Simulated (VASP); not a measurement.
# Si62P (a cell with a defect) in VASP: a series of runs

Si62P (a cell with a defect) is run at these levels: PBE; tasks: single point.

All numbers are computed with VASP 6.6.1; they aren't measurements. Logs are shortened: lines on timing, memory, paths and dates and some standing lists are left out, and cuts for length are marked.

## 1. The cell of the first run

The cell holds a defect, 63 atoms: a = 10.860 Å, b = 10.860 Å, c = 10.860 Å, α = 90.00°, β = 90.00°, γ = 90.00°.

## 2. Single point, PBE, collinear spin

Contents of INCAR:

```
  ALGO = Normal
  EDIFF = 1E-7
  ENCUT = 520
  GGA = PE
  ISIF = 2
  ISMEAR = 0
  ISPIN = 2
  LASPH = True
  LCHARG = False
  LORBIT = 11
  LREAL = Auto
  LUSENCCL = False
  LWAVE = False
  MAGMOM = 0 0 0 0 0 0 0 0 0 0 0 0 0 0 0 0 0 0 0 0 0 0 0 0 0 0 0 0 0 0 0 0 0 0 0 0 0 0 0 0 0 0 0 0 0 0 0 0 0 0 0 0 0 0 0 0 0 0 0 0 0 0 0.06
  NBANDS = 168
  NELECT = 251.0
  NELM = 150
  PREC = Accurate
  SIGMA = 0.02
```

Contents of KPOINTS:

```
k-points
0
Gamma
  1 1 1
```

Contents of POSCAR:

```
Si62P
1.0
   10.8600000000      0.0000000000      0.0000000000
    0.0000000000     10.8600000000      0.0000000000
    0.0000000000      0.0000000000     10.8600000000
Si P
62 1
Direct
    0.4982442910      0.0019205341     -0.0007113260
    0.6256880295      0.1250096685      0.1264610497
    0.7516976059      0.2515261510     -0.0009209945
    0.8820167587      0.3765634438      0.1180301105
    0.7509562615     -0.0015980663      0.2490882136
    0.8735958564      0.1250123389      0.3743447514
   -0.0001004604      0.0000512891      0.0001285451
    0.1248868324      0.1264159300      0.1233779926
    0.2375075506      0.2626416206     -0.0019317680
    0.3737230203      0.3752883057      0.1233749540
    0.5001135359      0.5002548803      0.0001305709
    0.6270811234      0.6238632597      0.1237369245
    0.7547964088      0.7453792818     -0.0014030387
    0.8762908840      0.8731029466      0.1237524862
    0.2508026703      0.0008360958      0.2497219153
    0.3744853591      0.1256811234      0.3765174033
    0.4993208103      0.2493813076      0.2497186004
    0.6259523941      0.3746610497      0.3740809392
    0.7548081031      0.4987229282      0.2452406998
    0.8762911602      0.6238765193      0.3729773481
    0.5001045120      0.0000516575      0.4999271639
    0.6235291897      0.1256666667      0.6255408840
    0.7503174954      0.2493704420      0.5007008287
    0.8766383978      0.3752831492      0.6262979742
    0.7503186004      0.0008272560      0.7492422652
    0.8766364641      0.1264212707      0.8751595764
    0.1235873849      0.6182553407      0.1181323204
    0.2486189687      0.7484606814     -0.0009281768
    0.3751548803      0.8744593923      0.1264496317
    0.0009790976      0.2515237569      0.2483302026
    0.1253177716      0.3748396869      0.3751378453
    0.2486211786      0.4991971455      0.2483382136
    0.3751541436      0.6265778085      0.3743347145
    0.5017757827      0.7491983425      0.2490724678
    0.6251807551      0.8749784530      0.3748549724
    0.0007646409      0.0019767956      0.5018507366
    0.1239500000      0.1314803867      0.6313558011
    0.2492493554      0.2509203499      0.5020912523
    0.3687614180      0.3762138122      0.6312893186
    0.4982538674      0.4994172192      0.5017847145
    0.6256906077      0.6265852670      0.6248866483
    0.7509573665      0.7492123389      0.4982779926
    0.8735986188      0.8744686924      0.6248876611
    0.2492492634      0.0022171271      0.7507961326
    0.3687506446      0.1314266114      0.8760880295
    0.4979722836      0.2509115101      0.7507853591
    0.6249093923      0.3748438306      0.8747202578
    0.7516990792      0.4992020258      0.7514037753
    0.8820001842      0.6181704420      0.8764372928
    0.0014389503      0.7454481584      0.2453232044
    0.1255209945      0.8742767035      0.3741518416
   -0.0001005525      0.5002519337      0.4999259669
    0.1248862799      0.6234988029      0.6262937385
    0.2508002762      0.7498468692      0.5007134438
    0.3744850829      0.8766417127      0.6255571823
    0.0019337017      0.2626967772      0.7625754144
    0.2375179558      0.4981889503      0.7625082873
    0.3737223757      0.6234977901      0.8751634438
    0.4993202578      0.7498430939      0.7492565378
    0.6259435543      0.8742173112      0.8745325046
    0.0009802947      0.7484542357      0.7514015654
    0.1253179558      0.8752635359      0.8747162063
    0.0854446593      0.4144810313     -0.0856087477
```

Potentials or basis: VASP PAW PBE potentials, release 64 (Si, P).

Command:

```bash
$ cat potpaw_PBE.64/Si/POTCAR potpaw_PBE.64/P/POTCAR > POTCAR
$ mpirun -np 1 vasp_gam > vasp.out
```

OUTCAR:

```text
EDIFF = 1E-7
   ENCUT = 520
   GGA = PE
   ISIF = 2
   ISMEAR = 0
   ISPIN = 2
   LASPH = True
   LORBIT = 11
   LREAL = Auto
   NELECT = 251.0
   NELM = 150
   PREC = Accurate

 ion  position               nearest neighbor table
   1  0.498  0.002  0.999-   2 2.37  29 2.37  60 2.38  45 2.40
   2  0.626  0.125  0.126-  17 2.35   5 2.35   1 2.37   3 2.38
   3  0.752  0.252  0.999-  26 2.34  47 2.35   4 2.35   2 2.38
   4  0.882  0.377  0.118-  30 2.35   3 2.35  19 2.36
   5  0.751  0.998  0.249-   2 2.35   6 2.35  35 2.35  14 2.36
   6  0.874  0.125  0.374-  23 2.35   5 2.35  36 2.37  30 2.38
   7  1.000  0.000  0.000-  14 2.35   8 2.35  26 2.35  62 2.36
   8  0.125  0.126  0.123-  30 2.34   7 2.35   9 2.35  15 2.37
   9  0.238  0.263  0.998-   8 2.35  10 2.35  45 2.41  63 2.50
  10  0.374  0.375  0.123-  32 2.34  11 2.35   9 2.35  17 2.37
[... 39 lines left out ...]
  50  0.001  0.745  0.245-  20 2.35  14 2.35  27 2.36  51 2.39
  51  0.126  0.874  0.374-  54 2.36  15 2.36  36 2.38  50 2.39
  52  1.000  0.500  0.500-  20 2.35  53 2.35  24 2.35  31 2.36
  53  0.125  0.623  0.626-  61 2.34  52 2.35  57 2.35  54 2.37
  54  0.251  0.750  0.501-  33 2.35  55 2.35  51 2.36  53 2.37
  55  0.374  0.877  0.626-  21 2.35  54 2.35  59 2.35  44 2.36
  56  0.002  0.263  0.763-  26 2.35  24 2.35  37 2.41  63 2.50
  57  0.238  0.498  0.763-  53 2.35  58 2.35  39 2.41  63 2.50
  58  0.374  0.623  0.875-  28 2.34  11 2.35  57 2.35  59 2.37
  59  0.499  0.750  0.749-  41 2.35  55 2.35  60 2.36  58 2.37
  60  0.626  0.874  0.875-  59 2.36  25 2.36   1 2.38  13 2.39
  61  0.001  0.748  0.751-  53 2.34  62 2.35  49 2.35  43 2.38
  62  0.125  0.875  0.875-  28 2.35  61 2.35  44 2.35   7 2.36
  63  0.085  0.414  0.914-  56 2.50   9 2.50  57 2.50

  LATTYP: Found a simple cubic cell.
 ALAT       =    10.8600000000

  Lattice vectors:

 A1 = (  10.8600000000,   0.0000000000,   0.0000000000)
 A2 = (   0.0000000000,  10.8600000000,   0.0000000000)
 A3 = (   0.0000000000,   0.0000000000,  10.8600000000)

Analysis of symmetry for initial positions (statically):
=====================================================================
 Subroutine PRICEL returns:
 Original cell was already a primitive cell.

 Routine SETGRP: Setting up the symmetry group for a
 simple cubic supercell.

 Subroutine GETGRP returns: Found  1 space group operations
 (whereof  1 operations were pure point group operations)
 out of a pool of 48 trial point group operations.
[... 264 lines left out ...]
   NGX = 41   NGY = 41   NGZ = 41

 number of electron     250.9999983 magnetization       0.9927360

 Free energy of the ion-electron system (eV)
  ---------------------------------------------------
  ext. energy  EPLUGINS =         0.00000000
  ---------------------------------------------------
  free energy    TOTEN  =      -344.16054983 eV

  energy without entropy =     -344.16024228  energy(sigma->0) =     -344.16039606

 E-fermi :   5.8566     XC(G=0):  -9.3159

 val. band max:        5.8186630186   @ k =   0.0000   0.0000   0.0000
 cond. band min:       5.8945840626   @ k =   0.0000   0.0000   0.0000
 fundamental gap:      0.0759210440
 Fermi energy:         5.8566235406

 spin component 1

 k-point     1 :       0.0000    0.0000    0.0000
  band No.  band energies     occupation
      1      -6.2305      1.00000
      2      -5.4931      1.00000
      3      -5.1298      1.00000
      4      -5.1298      1.00000
      5      -5.0976      1.00000
      6      -5.0976      1.00000
[... 129 lines left out ...]
    136       6.8556      0.00000
    137       6.8564      0.00000
 Fermi energy:         5.8566235406

 spin component 2

 k-point     1 :       0.0000    0.0000    0.0000
  band No.  band energies     occupation
      1      -6.2126      1.00000
      2      -5.4622      1.00000
      3      -5.1154      1.00000
      4      -5.1154      1.00000
      5      -5.0836      1.00000
      6      -5.0836      1.00000
[... 129 lines left out ...]
    136       6.8665      0.00000
    137       6.8672      0.00000
 [bands above 137 left out]

------------------------ aborting loop because EDIFF is reached ----------------------------------------

  FORCE on cell =-STRESS in cart. coord.  units (eV):
  Direction    XX          YY          ZZ          XY          YZ          ZX
  --------------------------------------------------------------------------------------
  -------------------------------------------------------------------------------------
  Total       -9.5377237     -9.5015385     -9.5115119     -0.1954514      0.2152023     -0.1903112
  in kB      -11.9306977    -11.8854338    -11.8979095     -0.2444893      0.2691956     -0.2380595
  external PRESSURE =     -11.9046803 kB  Pullay stress =       0.0000000 kB

 VOLUME and BASIS-vectors are now :
 -----------------------------------------------------------------------------
  energy-cutoff  :      520.00
  volume of cell :     1280.82
      direct lattice vectors                 reciprocal lattice vectors
    10.860000000  0.000000000  0.000000000     0.092081031  0.000000000  0.000000000
     0.000000000 10.860000000  0.000000000     0.000000000  0.092081031  0.000000000
     0.000000000  0.000000000 10.860000000     0.000000000  0.000000000  0.092081031

 POSITION                                       TOTAL-FORCE (eV/Angst)
 -----------------------------------------------------------------------------------
      5.41093      0.02086     10.85227        -0.030659      0.030567     -0.010529
      6.79497      1.35760      1.37337        -0.001444      0.007208      0.018831
      8.16344      2.73157     10.85000        -0.001082      0.009735     -0.015952
      9.57870      4.08948      1.28181        -0.190270      0.048415      0.190540
      8.15538     10.84264      2.70510        -0.007615      0.015950      0.007776
      9.48725      1.35763      4.06538        -0.019342      0.006963      0.000946
[... 55 lines left out ...]
      1.36095      9.50536      9.49942        -0.006558      0.012346      0.006171
      0.92793      4.50126      9.93029         0.951029     -0.940311     -0.941433
 -----------------------------------------------------------------------------------
    total drift:                                0.005437      0.004721     -0.002029

  FREE ENERGIE OF THE ION-ELECTRON SYSTEM (eV)
  ---------------------------------------------------
  free  energy   TOTEN  =      -344.1605498279 eV

  energy  without entropy=     -344.1602422835  energy(sigma->0) =     -344.16039606

 total charge

# of ion       s       p       d       tot
------------------------------------------
    1        0.746   0.919   0.000   1.665
    2        0.745   0.932   0.000   1.677
    3        0.743   0.938   0.000   1.681
    4        0.777   0.846   0.000   1.624
    5        0.738   0.950   0.000   1.689
    6        0.745   0.932   0.000   1.677
[... 55 lines left out ...]
   62        0.738   0.954   0.000   1.692
   63        1.123   1.264   0.000   2.387
--------------------------------------------------
tot         47.174  59.157   0.000 106.330

 magnetization (x)

# of ion       s       p       d       tot
------------------------------------------
    1        0.001   0.006   0.000   0.007
    2        0.001   0.007   0.000   0.007
    3       -0.000   0.003   0.000   0.003
    4        0.003   0.020   0.000   0.023
    5       -0.000   0.004   0.000   0.004
    6        0.001   0.007   0.000   0.007
[... 55 lines left out ...]
   62        0.000   0.002   0.000   0.002
   63        0.023   0.020   0.000   0.043
--------------------------------------------------
tot          0.046   0.391   0.000   0.438
```

Wall time 2.6 min (1 × NVIDIA H100 80GB with 1 thread of AMD EPYC 7R13 (Zen 3), shared host); peak memory 1.9 GiB.

Results:

```yaml
Free_energy: -344.1605 eV
Largest_force: 1.636 eV/Å
Net_moment: 0.99 μB per cell
Site_moments: Si +0.01, +0.00, +0.02 (each value once); P +0.04 μB
Valence_electrons_inside_the_program's_atomic_spheres: Si 1.67, 1.68, 1.62, 1.69 (each value once); P 2.39
```

Forces in eV/Å, atoms in the order of the input:
```
Si  -0.031  0.031 -0.011
Si  -0.001  0.007  0.019
Si  -0.001  0.010 -0.016
Si  -0.190  0.048  0.191
Si  -0.008  0.016  0.008
Si  -0.019  0.007  0.001
Si  -0.008  0.006  0.010
Si   0.002  0.000 -0.003
Si  -0.063  0.062 -0.041
Si   0.000 -0.001 -0.004
Si  -0.002  0.010  0.007
Si  -0.020 -0.002 -0.002
Si  -0.070  0.070  0.014
Si   0.001  0.019 -0.002
Si  -0.032  0.015  0.000
Si   0.005 -0.005 -0.007
Si  -0.016  0.031 -0.001
Si  -0.032 -0.016  0.032
Si  -0.071  0.015  0.070
Si   0.001 -0.002  0.019
Si  -0.003  0.012  0.006
Si   0.006 -0.005 -0.005
Si   0.001  0.031  0.016
Si   0.003 -0.002 -0.001
Si   0.001  0.015  0.032
Si   0.003  0.000 -0.002
Si  -0.050  0.190  0.191
Si  -0.009  0.001 -0.016
Si  -0.007  0.001  0.019
Si   0.016  0.009  0.001
Si  -0.007  0.005  0.014
Si  -0.009 -0.016  0.002
Si  -0.007  0.018  0.001
Si  -0.015  0.007  0.007
Si   0.000 -0.002 -0.001
Si   0.011  0.030  0.031
Si   0.026  0.004  0.004
Si   0.005 -0.005  0.000
Si  -0.005 -0.027  0.005
Si  -0.030 -0.010  0.030
Si  -0.001  0.018  0.007
Si  -0.007  0.007  0.015
Si  -0.020  0.000  0.007
Si   0.004  0.000 -0.004
Si  -0.005  0.005 -0.026
Si   0.001 -0.005 -0.005
Si  -0.014  0.005  0.006
Si  -0.001 -0.016  0.009
Si  -0.190  0.190  0.050
Si  -0.014  0.070  0.070
Si   0.016  0.031  0.032
Si  -0.007  0.010  0.003
Si   0.002 -0.003  0.000
Si  -0.031 -0.001  0.015
Si   0.005 -0.006 -0.005
Si   0.040  0.058  0.059
Si  -0.063 -0.040  0.062
Si  -0.001 -0.004 -0.001
Si  -0.015 -0.001  0.031
Si  -0.033  0.032 -0.017
Si   0.016  0.001  0.009
Si  -0.007  0.012  0.006
P    0.951 -0.940 -0.941
```

Caveat: the k points lie up to 0.58 Å⁻¹ apart; the cell carries a net charge on a neutralising background, which shifts energy and pressure; the cell is charged against a uniform background, so pressure and absolute levels hang on convention.

## 3. Single point, PBE, collinear spin

Contents of INCAR:

```
SYSTEM = Si62P
PREC = Accurate
ENCUT = 520
EDIFF = 1E-6
ISMEAR = 0
SIGMA = 0.02
LREAL = Auto
LASPH = .TRUE.
NELM = 150
ALGO = Normal
ISIF = 2
LWAVE = .FALSE.
LCHARG = .FALSE.
ISPIN = 2
MAGMOM = 0 0 0 0 0 0 0 0 0 0 0 0 0 0 0 0 0 0 0 0 0 0 0 0 0 0 0 0 0 0 0 0 0 0 0 0 0 0 0 0 0 0 0 0 0 0 0 0 0 0 0 0 0 0 0 0 0 0 0 0 0 0 0.06
LORBIT = 11
GGA = PE
NBANDS = 168
NELECT = 251.0
LUSENCCL = .FALSE.
```

Contents of KPOINTS:

```
regular mesh
0
G
  1 1 1
  0 0 0
```

Contents of POSCAR:

```
Si62P
1.0
   10.8600000000      0.0000000000      0.0000000000
    0.0000000000     10.8600000000      0.0000000000
    0.0000000000      0.0000000000     10.8600000000
Si P
62 1
Direct
    0.4984686004      0.0016151934     -0.0008127993
    0.6258575506      0.1253435543      0.1262049724
    0.7522453959      0.2521605893     -0.0011995396
    0.8774555249      0.3779375691      0.1225703499
    0.7506106814     -0.0007295580      0.2494128913
    0.8738255985      0.1253467772      0.3741573665
    0.0001328729     -0.0002015654     -0.0001228361
    0.1249486188      0.1263355433      0.1225553407
    0.2416466851      0.2584242173     -0.0041613260
    0.3737265193      0.3751359116      0.1225562615
    0.5002751381      0.4999383057     -0.0001234807
    0.6258162983      0.6241616022      0.1240989871
    0.7520125230      0.7480734807      0.0001544199
    0.8759099448      0.8742732044      0.1241131676
    0.2500942910      0.0010578269      0.2493063536
    0.3750670350      0.1250193370      0.3755515654
    0.4990213628      0.2500018416      0.2493051565
    0.6252665746      0.3740009208      0.3747483425
    0.7520210866      0.5002179558      0.2480034991
    0.8759097606      0.6241754144      0.3742126151
    0.5003197053     -0.0002465009      0.4996918048
    0.6244714549      0.1250063536      0.6249436464
    0.7507093923      0.2499938306      0.5009862799
    0.8774463168      0.3751364641      0.6262783610
    0.7507120626      0.0010505525      0.7499291897
    0.8774448435      0.1263406077      0.8750772560
    0.1221447514      0.6226820442      0.1226232965
    0.2479139963      0.7478336096     -0.0012044199
    0.3747405157      0.8742154696      0.1261973297
    0.0012336096      0.2521562615      0.2477644567
    0.1255640884      0.3745129834      0.3750030387
    0.2479166667      0.4988569061      0.2477742173
    0.3747392265      0.6262639042      0.3741525783
    0.5008209024      0.7494644567      0.2494005525
    0.6254038674      0.8746739411      0.3746128913
    0.0008381215      0.0016441068      0.5015791897
    0.1252878453      0.1289320442      0.6288719153
    0.2498626151      0.2502233886      0.5010552486
    0.3711862799      0.3747962247      0.6288404236
    0.4984732965      0.4992534991      0.5015452118
    0.6258592081      0.6262653775      0.6252840700
    0.7506101289      0.7494745856      0.4992103131
    0.8738279926      0.8742204420      0.6252826888
    0.2498637201      0.0011160221      0.7501621547
    0.3711803867      0.1289104972      0.8747323204
    0.4989792818      0.2502164825      0.7501523941
    0.6250191529      0.3745150092      0.8744543278
    0.7522465930      0.4988590239      0.7520991713
    0.8774432781      0.6226426335      0.8778697053
   -0.0001352670      0.7481128913      0.2480516575
    0.1260969613      0.8748533149      0.3747898711
    0.0001330571      0.4999383057      0.4997367403
    0.1249486188      0.6226145488      0.6262755985
    0.2500908840      0.7493690608      0.5009967772
    0.3750670350      0.8756119705      0.6249568140
    0.0041500921      0.2584366483      0.7583770718
    0.2416510129      0.4958971455      0.7583601289
    0.3737256906      0.6226175875      0.8750745856
    0.4990209945      0.7493663904      0.7499401473
    0.6252617864      0.8748186924      0.8739345304
    0.0012344383      0.7478270718      0.7520940147
    0.1255639963      0.8750648250      0.8744523020
    0.1071748619      0.3928508287     -0.1072055249
```

Potentials or basis: VASP PAW PBE potentials, release 64 (Si, P).

Command:

```bash
$ cat potpaw_PBE.64/Si/POTCAR potpaw_PBE.64/P/POTCAR > POTCAR
$ mpirun -np 1 vasp_gam > vasp.out
```

Wall time 2.4 min (1 × NVIDIA H100 80GB with 1 thread of AMD EPYC 7R13 (Zen 3), shared host); peak memory 1.9 GiB.

The run converged. Its results:

```
Free energy                                           : -344.7877 eV
Largest force                                         : 0.784 eV/Å
Net moment                                            : 1.00 μB per cell
Site moments                                          : Si +0.01, +0.00, +0.02 (each value once); P +0.05 μB
Valence electrons inside the program's atomic spheres : Si 1.67, 1.68, 1.63, 1.69, 1.70, 1.65 (each value once); P 2.46
```

Forces on the atoms (eV/Å):
```
Si  -0.005  0.005  0.007
Si  -0.004  0.019  0.002
Si   0.006  0.021  0.001
Si  -0.114  0.036  0.113
Si  -0.015  0.028  0.015
Si  -0.002  0.019  0.004
Si   0.001 -0.004  0.000
Si  -0.010  0.008 -0.006
Si   0.071 -0.071 -0.045
Si  -0.008  0.011 -0.006
Si   0.005  0.001  0.000
Si  -0.033  0.013  0.012
Si  -0.060  0.060  0.041
Si  -0.013  0.033  0.013
Si  -0.023  0.015  0.002
Si   0.004 -0.004 -0.016
Si  -0.016  0.022  0.002
Si  -0.022 -0.008  0.022
Si  -0.060  0.042  0.060
Si  -0.012  0.012  0.033
Si  -0.003  0.005  0.003
Si   0.017 -0.004 -0.003
Si  -0.002  0.023  0.016
Si   0.006  0.011  0.008
Si  -0.002  0.015  0.023
Si   0.006  0.008  0.010
Si  -0.035  0.113  0.113
Si  -0.021 -0.006  0.001
Si  -0.019  0.004  0.003
Si  -0.001  0.021 -0.006
Si  -0.005  0.004  0.008
Si  -0.022  0.001 -0.006
Si  -0.019  0.002  0.004
Si  -0.028  0.015  0.015
Si  -0.001  0.000  0.001
Si  -0.007  0.004  0.004
Si   0.021 -0.045 -0.044
Si   0.004 -0.004 -0.012
Si   0.043 -0.021 -0.043
Si  -0.005  0.007  0.005
Si  -0.004  0.002  0.019
Si  -0.015  0.015  0.028
Si  -0.002  0.003  0.019
Si   0.004 -0.012 -0.004
Si   0.044 -0.044 -0.021
Si   0.011 -0.004 -0.004
Si  -0.008  0.004  0.005
Si   0.006  0.001  0.022
Si  -0.113  0.113  0.036
Si  -0.040  0.059  0.059
Si   0.008  0.021  0.021
Si   0.001  0.001 -0.005
Si  -0.011 -0.007  0.009
Si  -0.023  0.001  0.016
Si   0.004 -0.015 -0.004
Si   0.045 -0.073 -0.073
Si   0.071 -0.046 -0.071
Si  -0.008 -0.007  0.011
Si  -0.016  0.001  0.023
Si  -0.022  0.021 -0.008
Si  -0.001 -0.006  0.021
Si  -0.004  0.008  0.004
P    0.456 -0.447 -0.454
```

Levels at points of the mesh, in eV from the Fermi level:
Spin up:
| k point | band 124 | band 125 | band 126 | band 127 | band 128 | band 129 |
| --- | --- | --- | --- | --- | --- | --- |
| (0.00, 0.00, 0.00) | -0.46 | -0.46 | -0.04 | 0.40 | 0.40 | 0.62 |
Spin down:
```
           k point  band 122  band 123  band 124  band 125  band 126  band 127  band 128  band 129
(0.00, 0.00, 0.00)     -1.28     -0.71     -0.44     -0.44      0.04      0.44      0.44      0.63
```

Caveat: the k points lie up to 0.58 Å⁻¹ apart; the cell carries a net charge on a neutralising background, which shifts energy and pressure; the cell is charged against a uniform background, so pressure and absolute levels hang on convention.
